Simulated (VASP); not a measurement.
# In (I4/mmm) in VASP: a series of runs

In is run at these levels: PBEsol; tasks: relaxation of cell and atoms.

Program: VASP 6.6.1. These are calculated values, not measurements. Logs are shortened: lines on timing, memory, paths and dates and some standing lists are left out, and cuts for length are marked.

## 1. The cell of the first run

It takes space group I4/mmm (No. 139, tetragonal). Conventional cell: a = 3.251 Å, b = 3.251 Å, c = 4.947 Å, α = 90.00°, β = 90.00°, γ = 90.00°. In (site symmetry 4/mmm) has 12 In at 3.25 to 3.38 Å within 4.3 Å.

## 2. Relaxation of cell and atoms, PBEsol, target pressure 20 GPa, at which the enthalpy is minimised

Input file INCAR:

```
ALGO = Normal
EDIFF = 1E-7
EDIFFG = -0.01
ENCUT = 500
GGA = PS
GGA_COMPAT = False
IBRION = 2
ISIF = 3
ISMEAR = -1
LASPH = True
LCHARG = False
LREAL = False
LWAVE = False
NELM = 120
NELMIN = 4
NSW = 80
PREC = Accurate
PSTRESS = 200.0
SIGMA = 0.1
```

Input file KPOINTS:

```
k-points
0
Gamma
  8 8 8
```

Input file POSCAR:

```
In
1.0
   -1.6254700000      1.6254700000      2.4737000000
    1.6254700000     -1.6254700000      2.4737000000
    1.6254700000      1.6254700000     -2.4737000000
In
1
Direct
    0.0000000000      0.0000000000      0.0000000000
```

Potentials or basis: VASP PAW PBE potentials, release 64 (In_d).

The run is started by

```sh
$ cat potpaw_PBE.64/In_d/POTCAR > POTCAR
$ mpirun -np 1 vasp_std > vasp.out
```

OUTCAR:

```text
EDIFF = 1E-7
   EDIFFG = -0.01
   ENCUT = 500
   GGA = PS
   IBRION = 2
   ISIF = 3
   ISMEAR = -1
   LASPH = True
   LREAL = False
   NELM = 120
   NELMIN = 4
   NSW = 80
   PREC = Accurate
   PSTRESS = 200.0

 ion  position               nearest neighbor table
   1  0.000  0.000  0.000-

  LATTYP: Found a body centered tetragonal cell.
 ALAT       =     3.2509400000
 C/A-ratio  =     1.5218367611

  Lattice vectors:

 A1 = (  -1.6254700000,   1.6254700000,   2.4737000000)
 A2 = (   1.6254700000,  -1.6254700000,   2.4737000000)
 A3 = (   1.6254700000,   1.6254700000,  -2.4737000000)

Analysis of symmetry for initial positions (statically):
=====================================================================
 Subroutine PRICEL returns:
 Original cell was already a primitive cell.

 Routine SETGRP: Setting up the symmetry group for a
 body centered tetragonal supercell.

 Subroutine GETGRP returns: Found 16 space group operations
 (whereof 16 operations were pure point group operations)
 out of a pool of 16 trial point group operations.

The static configuration has the point symmetry D_4h.

Analysis of symmetry for dynamics (positions and initial velocities):
=====================================================================
 Subroutine PRICEL returns:
 Original cell was already a primitive cell.

 Routine SETGRP: Setting up the symmetry group for a
 body centered tetragonal supercell.

 Subroutine GETGRP returns: Found 16 space group operations
 (whereof 16 operations were pure point group operations)
 out of a pool of 16 trial point group operations.

The dynamic configuration has the point symmetry D_4h.

 Subroutine INISYM returns: Found 16 space group operations
 (whereof 16 operations are pure point group operations),
 and found     1 'primitive' translations

----------------------------------------------------------------------------------------

                                     Primitive cell

  volume of cell :      26.1436

  direct lattice vectors                    reciprocal lattice vectors
    -1.625470000  1.625470000  2.473700000     0.000000000  0.307603339  0.202126369
     1.625470000 -1.625470000  2.473700000     0.307603339  0.000000000  0.202126369
     1.625470000  1.625470000 -2.473700000     0.307603339  0.307603339  0.000000000

  length of vectors
     3.376906444  3.376906444  3.376906444     0.368069129  0.368069129  0.435016814

  position of ions in fractional coordinates (direct lattice)
     0.000000000  0.000000000  0.000000000

  ion indices of the primitive-cell ions
   primitive index   ion index
                 1           1

----------------------------------------------------------------------------------------

 KPOINTS: k-points

Automatic generation of k-mesh.
 Grid dimensions read from file:
 generate k-points for:    8    8    8

 Generating k-lattice:

  Cartesian coordinates                     Fractional coordinates (reciprocal lattice)
     0.000000000  0.038450417  0.025265796     0.125000000  0.000000000 -0.000000000
     0.038450417  0.000000000  0.025265796     0.000000000  0.125000000 -0.000000000
     0.038450417  0.038450417  0.000000000     0.000000000  0.000000000  0.125000000

  Length of vectors
     0.046008641  0.046008641  0.054377102

  Shift w.r.t. Gamma in fractional coordinates (k-lattice)
     0.000000000  0.000000000  0.000000000

 Subroutine IBZKPT returns following result:
 ===========================================

 Found     59 irreducible k-points:

 Following reciprocal coordinates:
            Coordinates               Weight
  0.000000  0.000000  0.000000      1.000000
  0.125000  0.000000 -0.000000      8.000000
  0.250000  0.000000 -0.000000      8.000000
  0.375000  0.000000 -0.000000      8.000000
  0.500000  0.000000 -0.000000      4.000000
  0.125000  0.125000 -0.000000      8.000000
[... 16 lines left out ...]
  0.250000  0.125000  0.125000     16.000000
  0.375000  0.125000  0.125000      8.000000
 [... further k-points ...]
   k-points           NKPTS =     59   k-points in BZ     NKDIM =     59   number of bands    NBANDS=     10
   number of dos      NEDOS =    301   number of ions     NIONS =      1
   total plane-waves  NPLWV =  21952
   dimension x,y,z NGX =    28 NGY =   28 NGZ =   28
   dimension x,y,z NGXF=    56 NGYF=   56 NGZF=   56
   ions per type =               1
   NGX,Y,Z   is equivalent  to a cutoff of  13.78, 13.78, 13.78 a.u.
   NGXF,Y,Z  is equivalent  to a cutoff of  27.57, 27.57, 27.57 a.u.
 SYSTEM =  unknown system
   PREC   = accura    normal or accurate (medium, high low for compatibility)
   ISTART =      0    job   : 0-new  1-cont  2-samecut
   ICHARG =      2    charge: 1-file 2-atom 10-const
   ISPIN  =      1    spin polarized calculation?
   LNONCOLLINEAR =      F non collinear calculations
   LSORBIT =      F    spin-orbit coupling
   LASPH  =      T    aspherical Exc in radial PAW
   ENCUT  =  500.0 eV  36.75 Ry    6.06 a.u.   6.16  6.16  6.16*2*pi/ulx,y,z
   NELM   =    120;   NELMIN=  4; NELMDL= -5     # of ELM steps
   EDIFF  = 0.1E-06   stopping-criterion for ELM
   LREAL  =      F    real-space projection
   EDIFFG = -.1E-01   stopping-criterion for IOM
   NSW    =     80    number of steps for IOM
   IBRION =      2    ionic relax: 0-MD 1-quasi-New 2-CG
   NFREE  =      1    steps in history (QN), initial steepest desc. (CG)
   ISIF   =      3    stress and relaxation
   ISYM   =      2    0-nonsym 1-usesym 2-fastsym
   POTIM  = 0.5000    time-step for ionic-motion
   TEBEG  =    0.0;   TEEND  =   0.0 temperature during run
   PSTRESS=  200.0 pullay stress
   NELECT =      13.0000    total number of electrons
   NUPDOWN=      -1.0000    fix difference up-down
   EMIN   =  10.00;   EMAX   =-10.00  energy-range for DOS
   EFERMI =   0.00;   METHOD = LEGACY
   ISMEAR =    -1;   SIGMA  =   0.10  broadening in eV -4-tet -1-fermi 0-gaus
   EFERMI_NEDOS =   21; number of points for ismear=-14 and -15
   IALGO  =     38    algorithm
   IMIX   =      4    mixing-type and parameters
     AMIX     =   0.40;   BMIX     =  1.00
     AMIX_MAG =   1.60;   BMIX_MAG =  1.00
  volume/ion in A,a.u.               =      26.14       176.43
  Fermi-wavevector in a.u.,A,eV,Ry     =   1.296983  2.450943 22.887245  1.682165
  Thomas-Fermi vector in A             =   2.428405
   LORBIT       =      0    0 simple, 1 ext, 2 COOP (PROOUT), +10 PAW based schemes
   GGA     = PS    functional components
   LHFCALC =     F    Hartree Fock is set to
   AEXX    =    0.0000 exact exchange contribution
   IVDW    =     0    specifies the selected vdW correction
   LEPSILON=     F    determine dielectric tensor
   LRPA    =     F    only Hartree local field effects (RPA)
 conjugate gradient relaxation of ions
 non-spin polarized calculation
  energy-cutoff  :      500.00
  volume of cell :       26.14
 maximum number of plane-waves:       671
 NGX is ok and might be reduce to    28

--------------------------------------- Ionic step        1  -------------------------------------------

 number of electron      13.0000006 magnetization

 Free energy of the ion-electron system (eV)
  ---------------------------------------------------
  ext. energy  EPLUGINS =         0.00000000
  ---------------------------------------------------
  free energy    TOTEN  =        -2.98382497 eV

  energy without entropy =       -2.96851279  energy(sigma->0) =       -2.97616888

 E-fermi :   7.3971     XC(G=0): -10.4091

 val. band max:        7.2998111076   @ k =  -0.3750   0.3750   0.3750
 cond. band min:       7.4205010979   @ k =  -0.3750   0.3750   0.2500
 fundamental gap:      0.1206899903
 Fermi energy:         7.3971009580

 k-point     1 :       0.0000    0.0000    0.0000
  band No.  band energies     occupation
      1      -7.2577      2.00000
      2      -7.1481      2.00000
      3      -7.1481      2.00000
      4      -7.0646      2.00000
      5      -6.9627      2.00000
      6      -2.2075      2.00000
      7      17.8836      0.00000
      8      17.8836      0.00000
      9      18.0563      0.00000
     10      18.9498      0.00000
[... 287 lines left out ...]
 k-point    24 :       0.3750    0.1250    0.1250
  band No.  band energies     occupation
      1      -7.1982      2.00000
      2      -7.1852      2.00000
      3      -7.0470      2.00000
      4      -7.0022      2.00000
      5      -6.8409      2.00000
      6       3.8697      2.00000
      7       5.0447      2.00000
      8      11.5825      0.00000
      9      12.6645      0.00000
     10      17.0781      0.00000

 [... further k-points ...]

------------------------ aborting loop because EDIFF is reached ----------------------------------------

  FORCE on cell =-STRESS in cart. coord.  units (eV):
  Direction    XX          YY          ZZ          XY          YZ          ZX
  --------------------------------------------------------------------------------------
  -------------------------------------------------------------------------------------
  Total       -0.3329847     -0.3329847      0.1733527      0.0000000     -0.0000000      0.0000000
  in kB      -20.4065662    -20.4065662     10.6237112      0.0000000     -0.0000000      0.0000000
  external PRESSURE =    -210.0631404 kB  Pullay stress =     200.0000000 kB
[... 90 lines left out ...]
  FREE ENERGIE OF THE ION-ELECTRON SYSTEM (eV)
  ---------------------------------------------------
  free  energy   TOTEN  =        -2.7625268928 eV

  energy  without entropy=       -2.7538462639  energy(sigma->0) =       -2.75818658

  enthalpy is  TOTEN    =        -0.2167634075 eV   P V=        2.5457634853

[... ionic steps 4 to 8 ...]

--------------------------------------- Ionic step        9  -------------------------------------------

 number of electron      13.0000003 magnetization

------------------------ aborting loop because EDIFF is reached ----------------------------------------

  FORCE on cell =-STRESS in cart. coord.  units (eV):
  Direction    XX          YY          ZZ          XY          YZ          ZX
  --------------------------------------------------------------------------------------
  -------------------------------------------------------------------------------------
  Total        2.5706278      2.5706278      2.5746290      0.0000000     -0.0000000      0.0000000
  in kB      205.5390210    205.5390210    205.8589408      0.0000000     -0.0000000      0.0000000
  external PRESSURE =       5.6456609 kB  Pullay stress =     200.0000000 kB
[... 59 lines left out ...]
  enthalpy is  TOTEN    =        -0.2299676572 eV   P V=        2.5319600734

--------------------------------------- Ionic step       11  -------------------------------------------

 number of electron      13.0000003 magnetization

 Free energy of the ion-electron system (eV)
  ---------------------------------------------------
  ext. energy  EPLUGINS =         0.00000000
  ---------------------------------------------------
  free energy    TOTEN  =        -2.74212308 eV

  energy without entropy =       -2.73565314  energy(sigma->0) =       -2.73888811

 E-fermi :  10.9608     XC(G=0): -11.7185

 val. band max:       10.9197529824   @ k =   0.2500   0.2500   0.2500
 cond. band min:      11.0517950689   @ k =  -0.3750  -0.3750   0.3750
 fundamental gap:      0.1320420865
 Fermi energy:        10.9607886213

 k-point     1 :       0.0000    0.0000    0.0000
  band No.  band energies     occupation
      1      -4.5050      2.00000
      2      -4.0875      2.00000
      3      -4.0719      2.00000
      4      -4.0719      2.00000
      5      -3.7027      2.00000
      6      -0.8661      2.00000
      7      22.9779      0.00000
      8      23.7569      0.00000
      9      23.7569      0.00000
     10      24.1611      0.00000
[... 287 lines left out ...]
 k-point    24 :       0.3750    0.1250    0.1250
  band No.  band energies     occupation
      1      -4.3197      2.00000
      2      -4.2419      2.00000
      3      -3.9766      2.00000
      4      -3.9278      2.00000
      5      -3.5226      2.00000
      6       7.3603      2.00000
      7       7.6065      2.00000
      8      16.7949      0.00000
      9      17.2504      0.00000
     10      20.7666      0.00000

 [... further k-points ...]

------------------------ aborting loop because EDIFF is reached ----------------------------------------

  FORCE on cell =-STRESS in cart. coord.  units (eV):
  Direction    XX          YY          ZZ          XY          YZ          ZX
  --------------------------------------------------------------------------------------
  -------------------------------------------------------------------------------------
  Total        2.5111644      2.5111644      2.5125093      0.0000000      0.0000000      0.0000000
  in kB      199.9647393    199.9647393    200.0718360      0.0000000      0.0000000      0.0000000
  external PRESSURE =       0.0004382 kB  Pullay stress =     200.0000000 kB
[... 16 lines left out ...]
  FREE ENERGIE OF THE ION-ELECTRON SYSTEM (eV)
  ---------------------------------------------------
  free  energy   TOTEN  =        -2.7421230763 eV

  energy  without entropy=       -2.7356531383  energy(sigma->0) =       -2.73888811

  enthalpy is  TOTEN    =        -0.2305158497 eV   P V=        2.5116072266

 reached required accuracy - stopping structural energy minimisation
```

Run time: 1.7 min. Hardware: 1 thread of Intel Xeon 8481C, shared host; peak memory 0.17 GiB.

Results:

```
Free energy                                                : -2.7421 eV
Relaxed volume                                             : 20.12 Å³/atom
Relaxed cell                                               : a = 3.144 Å, b = 3.144 Å, c = 3.144 Å, α = 124.88°, β = 124.88°, γ = 81.74°
Space group after relaxing (to 0.1 Å)                      : I4/mmm (No. 139)
Energy change on relaxing (the run minimises the enthalpy) : +241.7 meV/atom
Ionic steps                                                : 11
Pressure after relaxing                                    : 20.0 GPa
Band gap on the k mesh                                     : zero (an odd number of electrons rules out a gap without spin polarisation)
```

The path:
| step | energy change (eV) | largest force (eV/Å) | pressure (GPa) | volume (Å³) |
| --- | --- | --- | --- | --- |
| 1 | 0.0000 | 0.0000 | -1.01 | 26.14 |
| 2 | 1.6785 | 0.0000 | 88.01 | 15.20 |
| 3 | 0.2213 | 0.0000 | 18.05 | 20.39 |
| 4 | 0.2474 | 0.0000 | 19.52 | 20.17 |
| 5 | 0.2608 | 0.0000 | 20.25 | 20.06 |
| 6 | 0.2546 | 0.0000 | 20.36 | 20.06 |
| 7 | 0.2572 | 0.0000 | 20.87 | 20.01 |
| 8 | 0.2524 | 0.0000 | 20.61 | 20.04 |
| 9 | 0.2521 | 0.0000 | 20.56 | 20.04 |
| 10 | 0.2219 | 0.0000 | 18.94 | 20.28 |
| 11 | 0.2417 | 0.0000 | 20.00 | 20.12 |

Final structure:
```xyz
1
Lattice="-1.4546 1.4546 2.3772 1.4546 -1.4546 2.3772 1.4546 1.4546 -2.3772" Properties=species:S:1:pos:R:3 pbc="T T T"
In    0.0000    0.0000    0.0000
```

Levels at points of the mesh, in eV from the Fermi level:
| k point | band 2 | band 3 | band 4 | band 5 | band 6 | band 7 | band 8 | band 9 | band 10 |
| --- | --- | --- | --- | --- | --- | --- | --- | --- | --- |
| (0.00, 0.00, 0.00) | -15.05 | -15.03 | -15.03 | -14.66 | -11.83 | 12.02 | 12.80 | 12.80 | 13.20 |
| (0.50, 0.00, 0.00) | -15.34 | -15.02 | -14.60 | -14.48 | -4.84 | -4.54 | 7.64 | 12.03 | 12.22 |
| (0.50, 0.50, 0.00) | -15.54 | -14.62 | -14.58 | -14.29 | -2.69 | -0.57 | 3.38 | 4.17 | 8.08 |
| (0.50, 0.50, 0.50) | -15.51 | -14.52 | -14.50 | -14.50 | -4.45 | -3.79 | 6.09 | 6.09 | 10.13 |

Caveat: the cell is relaxed towards a set pressure, so the run minimises the enthalpy, not the energy; the volume moved by over 15 % at a fixed basis, so the end points are rough; the PAW data sets were made with another functional, which shifts forces and pressure a little; spin-orbit coupling is left out, which moves the levels of the heavy elements.

## 3. Relaxation of cell and atoms, PBEsol, target pressure 60 GPa, at which the enthalpy is minimised

Input file INCAR:

```
SYSTEM = In
ALGO = Normal
EDIFF = 1E-7
EDIFFG = -0.01
ENCUT = 500
GGA = PS
GGA_COMPAT = .False.
IBRION = 2
ISIF = 3
ISMEAR = -1
LASPH = .True.
LCHARG = .False.
LREAL = .False.
LWAVE = .False.
NELM = 120
NELMIN = 4
NSW = 80
PREC = Accurate
PSTRESS = 600.0
SIGMA = 0.1
```

Input file KPOINTS:

```
k-points
0
Gamma
  8 8 8
  0 0 0
```

POSCAR is that of step 2.

Potentials or basis: VASP PAW PBE potentials, release 64 (In_d).

The run is started by

```sh
$ cat potpaw_PBE.64/In_d/POTCAR > POTCAR
$ mpirun -np 1 vasp_std > vasp.out
```

Run time: 4.5 min. Hardware: 1 thread of Intel Xeon 8481C, shared host; peak memory 0.22 GiB.

It converged, with:

```yaml
Free_energy: -1.9147 eV
Relaxed_volume: 16.53 Å³/atom
Relaxed_cell: a = 2.938 Å, b = 2.938 Å, c = 2.938 Å, α = 124.56°, β = 124.56°, γ = 82.27°
Space_group_after_relaxing_to_0.1_Å: I4/mmm (No. 139)
Energy_change_on_relaxing_the_run_minimises_the_enthalpy: +1069.1 meV/atom
Ionic_steps: 16
Pressure_after_relaxing: 60.0 GPa
Band_gap_on_the_k_mesh: zero (an odd number of electrons rules out a gap without spin polarisation)
```

Step by step:
```
step  energy change (eV)  largest force (eV/Å)  pressure (GPa)  volume (Å³)
   1              0.0000                0.0000           -1.01        26.14
   2            103.6748                0.0000         8099.08         3.67
   3              0.0069                0.0000            2.54        24.26
   4              0.0495                0.0000            6.94        22.75
   5              1.9337                0.0000           99.76        14.76
   6              0.8721                0.0000           50.08        17.12
   7              1.0591                0.0000           58.86        16.57
   8              1.1202                0.0000           61.70        16.41
   9              0.9876                0.0000           55.69        16.77
  10              1.0675                0.0000           59.31        16.55
  11              1.0662                0.0000           59.47        16.54
  12              1.0667                0.0000           59.88        16.53
  13              1.0689                0.0000           60.01        16.53
  14              1.0670                0.0000           59.91        16.53
  15              1.0774                0.0000           60.38        16.50
  16              1.0691                0.0000           60.00        16.53
```

Final structure:
```
In
1.0
    -1.36645    1.36645    2.21267
     1.36645   -1.36645    2.21267
     1.36645    1.36645   -2.21267
In
1
Direct
  0.00000 0.00000 0.00000
```

Levels at points of the mesh, in eV from the Fermi level:
| k point | band 3 | band 4 | band 5 | band 6 | band 7 | band 8 | band 9 | band 10 |
| --- | --- | --- | --- | --- | --- | --- | --- | --- |
| (0.00, 0.00, 0.00) | -15.78 | -15.75 | -15.18 | -13.96 | 11.85 | 13.87 | 14.38 | 14.38 |
| (0.50, 0.00, 0.00) | -15.76 | -15.06 | -14.88 | -6.23 | -4.70 | 8.44 | 12.50 | 13.46 |
| (0.50, 0.50, 0.00) | -15.07 | -15.03 | -14.61 | -3.69 | -0.14 | 3.65 | 4.20 | 8.97 |
| (0.50, 0.50, 0.50) | -14.95 | -14.89 | -14.89 | -5.70 | -3.64 | 6.38 | 6.38 | 11.23 |

Caveat: the cell is relaxed towards a set pressure, so the run minimises the enthalpy, not the energy; the volume moved by over 15 % at a fixed basis, so the end points are rough; the PAW data sets were made with another functional, which shifts forces and pressure a little; spin-orbit coupling is left out, which moves the levels of the heavy elements.

The gap in the log of VASP goes by the Fermi energy; the results here count the filled bands.